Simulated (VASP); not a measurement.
# InSb (Imm2) in VASP: single point with HSE06

Aim: the single point of InSb with HSE06.

Program: VASP 6.6.1. These are calculated values, not measurements. Logs are shortened: lines on timing, memory, paths and dates and some standing lists are left out, and cuts for length are marked.

### 1 The cell of the first run

The structure is orthorhombic, space group Imm2 (No. 44). Conventional cell: a = 4.564 Å, b = 4.612 Å, c = 6.553 Å, α = 90.00°, β = 90.00°, γ = 90.00°. Within 3.7 Å of In (site symmetry mm2) lie 4 Sb at 2.82 Å. Sb (site symmetry mm2) has 4 In at 2.82 Å within 3.7 Å.

### 2 Single point, HSE06

POSCAR reads:

```
InSb
1.0
   -0.0166963073      3.2442842649      3.2764595850
    3.2442842649     -0.0166963073      3.2764595850
    3.2275879576      3.2275879576      0.0000000000
In Sb
1 1
Direct
   -0.0008821850     -0.0008821850      0.0008821850
    0.2508821850      0.2508821850      0.2491178150
```

INCAR.step1 reads:

```
SYSTEM = InSb
  PREC = Accurate
  ENCUT = 400
  EDIFF = 1E-5
  ISMEAR = 0
  SIGMA = 0.01
  LREAL = .False.
  LASPH = .True.
  NELM = 120
  ALGO = Normal
  ISIF = 2
  LWAVE = .True.
  LCHARG = .False.
  NBANDS = 16
  GGA = PE
  GGA_COMPAT = .False.
```

INCAR.step2 reads:

```
SYSTEM = InSb
  PREC = Accurate
  ENCUT = 400
  EDIFF = 1E-6
  ISMEAR = 0
  SIGMA = 0.01
  LREAL = .False.
  LASPH = .True.
  NELM = 120
  ALGO = Normal
  ISIF = 2
  LWAVE = .False.
  LCHARG = .False.
  GGA = PE
  LHFCALC = .True.
  HFSCREEN = 0.2079
  PRECFOCK = Normal
  NBANDS = 16
  ISTART = 1
  GGA_COMPAT = .False.
```

KPOINTS reads:

```
Automatic mesh
0
Gamma
  4 4 4
  0 0 0
```

Potentials or basis: VASP PAW PBE potentials, release 64 (In_d, Sb).

Started as:

```console
> cat potpaw_PBE.64/In_d/POTCAR potpaw_PBE.64/Sb/POTCAR > POTCAR
> cp INCAR.step1 INCAR
> mpirun -np 1 vasp_std > vasp.out
> cp INCAR.step2 INCAR
> mpirun -np 1 vasp_std > vasp.out
```

OUTCAR:

```text
SYSTEM = InSb
   PREC = Accurate
   ENCUT = 400
   EDIFF = 1E-6
   ISMEAR = 0
   LREAL = .False.
   LASPH = .True.
   NELM = 120
   ISIF = 2
   GGA = PE
   LHFCALC = .True.
   HFSCREEN = 0.2079
   PRECFOCK = Normal
   ISTART = 1

 ion  position               nearest neighbor table
   1  0.999  0.999  0.001-   2 2.82   2 2.82   2 2.82   2 2.82
   2  0.251  0.251  0.249-   1 2.82   1 2.82   1 2.82   1 2.82

  LATTYP: Found a body centered orthorhombic cell.
 ALAT       =     4.5644986634
 B/A-ratio  =     1.0103459968
 C/A-ratio  =     1.4356273609

  Lattice vectors:

 A1 = (   0.0166963073,  -3.2442842649,  -3.2764595850)
 A2 = (  -0.0166963073,   3.2442842649,  -3.2764595850)
 A3 = (   3.2442842649,  -0.0166963073,   3.2764595850)

Analysis of symmetry for initial positions (statically):
=====================================================================
 Subroutine PRICEL returns:
 Original cell was already a primitive cell.

 Routine SETGRP: Setting up the symmetry group for a
 body centered orthorhombic supercell.

 Subroutine GETGRP returns: Found  4 space group operations
 (whereof  4 operations were pure point group operations)
 out of a pool of  8 trial point group operations.

The static configuration has the point symmetry C_2v.

Analysis of symmetry for dynamics (positions and initial velocities):
=====================================================================
 Subroutine PRICEL returns:
 Original cell was already a primitive cell.

 Routine SETGRP: Setting up the symmetry group for a
 body centered orthorhombic supercell.

 Subroutine GETGRP returns: Found  4 space group operations
 (whereof  4 operations were pure point group operations)
 out of a pool of  8 trial point group operations.

The dynamic configuration has the point symmetry C_2v.

 Subroutine INISYM returns: Found  4 space group operations
 (whereof  4 operations are pure point group operations),
 and found     1 'primitive' translations

----------------------------------------------------------------------------------------

                                     Primitive cell

  volume of cell :      68.9701

  direct lattice vectors                    reciprocal lattice vectors
    -0.016696307  3.244284265  3.276459585    -0.153328114  0.153328114  0.152603744
     3.244284265 -0.016696307  3.276459585     0.153328114 -0.153328114  0.152603744
     3.227587958  3.227587958  0.000000000     0.154914446  0.154914446 -0.152603744

  length of vectors
     4.610948554  4.610948554  4.564498663     0.265154528  0.265154528  0.266992273

  position of ions in fractional coordinates (direct lattice)
     0.999117815  0.999117815  0.000882185
     0.250882185  0.250882185  0.249117815

  ion indices of the primitive-cell ions
   primitive index   ion index
                 1           1
                 2           2

----------------------------------------------------------------------------------------

 KPOINTS: Automatic mesh

Automatic generation of k-mesh.
 Grid dimensions read from file:
 generate k-points for:    4    4    4

 Generating k-lattice:

  Cartesian coordinates                     Fractional coordinates (reciprocal lattice)
    -0.038332028  0.038332028  0.038150936     0.250000000  0.000000000  0.000000000
     0.038332028 -0.038332028  0.038150936     0.000000000  0.250000000  0.000000000
     0.038728611  0.038728611 -0.038150936    -0.000000000 -0.000000000  0.250000000

  Length of vectors
     0.066288632  0.066288632  0.066748068

  Shift w.r.t. Gamma in fractional coordinates (k-lattice)
     0.000000000  0.000000000  0.000000000

 Subroutine IBZKPT returns following result:
 ===========================================

 Found     18 irreducible k-points:

 Following reciprocal coordinates:
            Coordinates               Weight
  0.000000  0.000000  0.000000      1.000000
  0.250000 -0.000000  0.000000      4.000000
  0.500000 -0.000000  0.000000      2.000000
  0.250000  0.250000  0.000000      2.000000
  0.500000  0.250000  0.000000      4.000000
 -0.250000  0.250000  0.000000      2.000000
[... 10 lines left out ...]
  0.250000  0.250000  0.500000      2.000000
 -0.250000  0.250000  0.500000      2.000000
   k-points           NKPTS =     18   k-points in BZ     NKDIM =     64   number of bands    NBANDS=     16
   number of dos      NEDOS =    301   number of ions     NIONS =      2
   total plane-waves  NPLWV =  27000
   dimension x,y,z NGX =    30 NGY =   30 NGZ =   30
   dimension x,y,z NGXF=    60 NGYF=   60 NGZF=   60
   ions per type =               1   1
   NGX,Y,Z   is equivalent  to a cutoff of  10.82, 10.82, 10.93 a.u.
   NGXF,Y,Z  is equivalent  to a cutoff of  21.63, 21.63, 21.85 a.u.
 SYSTEM =  InSb
   PREC   = accura    normal or accurate (medium, high low for compatibility)
   ISTART =      1    job   : 0-new  1-cont  2-samecut
   ICHARG =      0    charge: 1-file 2-atom 10-const
   ISPIN  =      1    spin polarized calculation?
   LNONCOLLINEAR =      F non collinear calculations
   LSORBIT =      F    spin-orbit coupling
   LASPH  =      T    aspherical Exc in radial PAW
   ENCUT  =  400.0 eV  29.40 Ry    5.42 a.u.   7.52  7.52  7.44*2*pi/ulx,y,z
   NELM   =    120;   NELMIN=  2; NELMDL=  0     # of ELM steps
   EDIFF  = 0.1E-05   stopping-criterion for ELM
   LREAL  =      F    real-space projection
   EDIFFG = 0.1E-04   stopping-criterion for IOM
   NSW    =      0    number of steps for IOM
   IBRION =     -1    ionic relax: 0-MD 1-quasi-New 2-CG
   NFREE  =      0    steps in history (QN), initial steepest desc. (CG)
   ISIF   =      2    stress and relaxation
   ISYM   =      3    0-nonsym 1-usesym 2-fastsym
   POTIM  = 0.5000    time-step for ionic-motion
   TEBEG  =    0.0;   TEEND  =   0.0 temperature during run
   PSTRESS=    0.0 pullay stress
   NELECT =      18.0000    total number of electrons
   NUPDOWN=      -1.0000    fix difference up-down
   EMIN   =  10.00;   EMAX   =-10.00  energy-range for DOS
   EFERMI =   0.00;   METHOD = LEGACY
   ISMEAR =     0;   SIGMA  =   0.01  broadening in eV -4-tet -1-fermi 0-gaus
   EFERMI_NEDOS =   21; number of points for ismear=-14 and -15
   IALGO  =     38    algorithm
   IMIX   =      1    mixing-type and parameters
     AMIX     =   0.40;   BMIX     =  1.00
     AMIX_MAG =   1.60;   BMIX_MAG =  1.00
  volume/ion in A,a.u.               =      34.49       232.72
  Fermi-wavevector in a.u.,A,eV,Ry     =   1.046193  1.977019 14.891856  1.094521
  Thomas-Fermi vector in A             =   2.181021
   LORBIT       =      0    0 simple, 1 ext, 2 COOP (PROOUT), +10 PAW based schemes
   GGA     = PE    functional components
   LHFCALC =     T    Hartree Fock is set to
   PRECFOCK=normal    Normal, Fast or Accurate (Low or Medium for compatibility)
   ENCUT4O =  -1.0   cutoff for four orbital integrals eV
   NKREDX  =     1    reduce k-point grid by
   NKREDY  =     1    reduce k-point grid by
   NKREDZ  =     1    reduce k-point grid by
   AEXX    =    0.2500 exact exchange contribution
   HFSCREEN=    0.2079 screening length (either q_TF or 0.3 A-1)
   HFSCREENC=   0.2079 screening length for correlation (either q_TF or 0.3 A-1)
   ENCUTFOCK=  -1.0 apply spherical cutoff to Coloumb kernel
   IVDW    =     0    specifies the selected vdW correction
   LEPSILON=     F    determine dielectric tensor
   LRPA    =     F    only Hartree local field effects (RPA)
 non-spin polarized calculation
 Gauss-broadening in eV      SIGMA  =   0.01
  energy-cutoff  :      400.00
  volume of cell :       68.97
 maximum number of plane-waves:      1271
  NGX = 24; NGY = 24; NGZ = 24

 number of electron      18.0000011 magnetization

 Free energy of the ion-electron system (eV)
  ---------------------------------------------------
  ext. energy  EPLUGINS =         0.00000000
  ---------------------------------------------------
  free energy    TOTEN  =        -8.33795771 eV

  energy without entropy =       -8.33795771  energy(sigma->0) =       -8.33795771

 E-fermi :   4.7084     XC(G=0):  -7.1993

 val. band max:        4.6267935556   @ k =   0.0000   0.0000   0.0000
 cond. band min:       5.0370351325   @ k =   0.0000   0.0000   0.0000
 fundamental gap:      0.4102415769
 Fermi energy:         4.7083564021

 k-point     1 :       0.0000    0.0000    0.0000
  band No.  band energies     occupation
      1     -11.7988      2.00000
      2     -11.7965      2.00000
      3     -11.7960      2.00000
      4     -11.7117      2.00000
      5     -11.7096      2.00000
      6      -7.0417      2.00000
[... 8 lines left out ...]
     15      13.5735      0.00000
     16      13.7299      0.00000

 k-point     2 :       0.2500   -0.0000    0.0000
  band No.  band energies     occupation
      1     -11.8153      2.00000
      2     -11.7878      2.00000
      3     -11.7867      2.00000
      4     -11.7120      2.00000
      5     -11.7097      2.00000
      6      -6.4639      2.00000
[... 8 lines left out ...]
     15      12.6081      0.00000
     16      12.7149      0.00000

 k-point     3 :       0.5000   -0.0000    0.0000
  band No.  band energies     occupation
      1     -11.8334      2.00000
      2     -11.7794      2.00000
      3     -11.7785      2.00000
      4     -11.7104      2.00000
      5     -11.7081      2.00000
      6      -5.5750      2.00000
[... 8 lines left out ...]
     15      14.6603      0.00000
     16      14.7208      0.00000

 k-point     4 :       0.2500    0.2500    0.0000
  band No.  band energies     occupation
      1     -11.8340      2.00000
      2     -11.7760      2.00000
      3     -11.7749      2.00000
      4     -11.7171      2.00000
      5     -11.7078      2.00000
      6      -6.2605      2.00000
[... 8 lines left out ...]
     15      14.2812      0.00000
     16      14.3831      0.00000
[... 210 lines left out ...]
 k-point    16 :       0.5000   -0.0000    0.5000
  band No.  band energies     occupation
      1     -11.8656      2.00000
      2     -11.7548      2.00000
      3     -11.7548      2.00000
      4     -11.7295      2.00000
      5     -11.7015      2.00000
      6      -4.8793      2.00000
[... 8 lines left out ...]
     15      15.6566      0.00000
     16      16.0185      0.00000

 k-point    17 :       0.2500    0.2500    0.5000
  band No.  band energies     occupation
      1     -11.8376      2.00000
      2     -11.7754      2.00000
      3     -11.7742      2.00000
      4     -11.7142      2.00000
      5     -11.7090      2.00000
      6      -5.6310      2.00000
[... 8 lines left out ...]
     15      13.8793      0.00000
     16      15.3389      0.00000

 k-point    18 :      -0.2500    0.2500    0.5000
  band No.  band energies     occupation
      1     -11.8535      2.00000
      2     -11.7685      2.00000
      3     -11.7573      2.00000
      4     -11.7209      2.00000
      5     -11.7069      2.00000
      6      -4.8437      2.00000
[... 8 lines left out ...]
     15      15.3869      0.00000
     16      16.1036      0.00000

------------------------ aborting loop because EDIFF is reached ----------------------------------------

  FORCE on cell =-STRESS in cart. coord.  units (eV):
  Direction    XX          YY          ZZ          XY          YZ          ZX
  --------------------------------------------------------------------------------------
  -------------------------------------------------------------------------------------
  Total        0.2229691      0.2229691      0.0726500      0.1305547      0.0000000      0.0000000
  in kB        5.1795749      5.1795749      1.6876608      3.0327870      0.0000000      0.0000000
  external PRESSURE =       4.0156035 kB  Pullay stress =       0.0000000 kB

 VOLUME and BASIS-vectors are now :
 -----------------------------------------------------------------------------
  energy-cutoff  :      400.00
  volume of cell :       68.97
      direct lattice vectors                 reciprocal lattice vectors
    -0.016696307  3.244284265  3.276459585    -0.153328114  0.153328114  0.152603744
     3.244284265 -0.016696307  3.276459585     0.153328114 -0.153328114  0.152603744
     3.227587958  3.227587958  0.000000000     0.154914446  0.154914446 -0.152603744

 POSITION                                       TOTAL-FORCE (eV/Angst)
 -----------------------------------------------------------------------------------
      3.22759      3.22759      6.54714         0.000000      0.000000      0.009892
      1.61379      1.61379      1.64401        -0.000000     -0.000000     -0.009892
 -----------------------------------------------------------------------------------
    total drift:                               -0.000005      0.000016      0.000248

  FREE ENERGIE OF THE ION-ELECTRON SYSTEM (eV)
  ---------------------------------------------------
  free  energy   TOTEN  =        -8.3379577075 eV

  energy  without entropy=       -8.3379577075  energy(sigma->0) =       -8.33795771
```

Wall time 18 min (1 thread of Oxide Virtual Turin-like, shared host); peak memory 0.26 GiB.

Results:

- Free energy: -8.3380 eV
- Pressure: 0.4 GPa
- Largest force: 0.010 eV/Å
- Band gap on the k mesh: 0.41 eV

Forces on the atoms (eV/Å):
```
In   0.000  0.000  0.010
Sb   0.000  0.000 -0.010
```

Caveat: the PAW data sets were made with another functional, which shifts forces and pressure a little; spin-orbit coupling is left out, which moves the levels of the heavy elements.
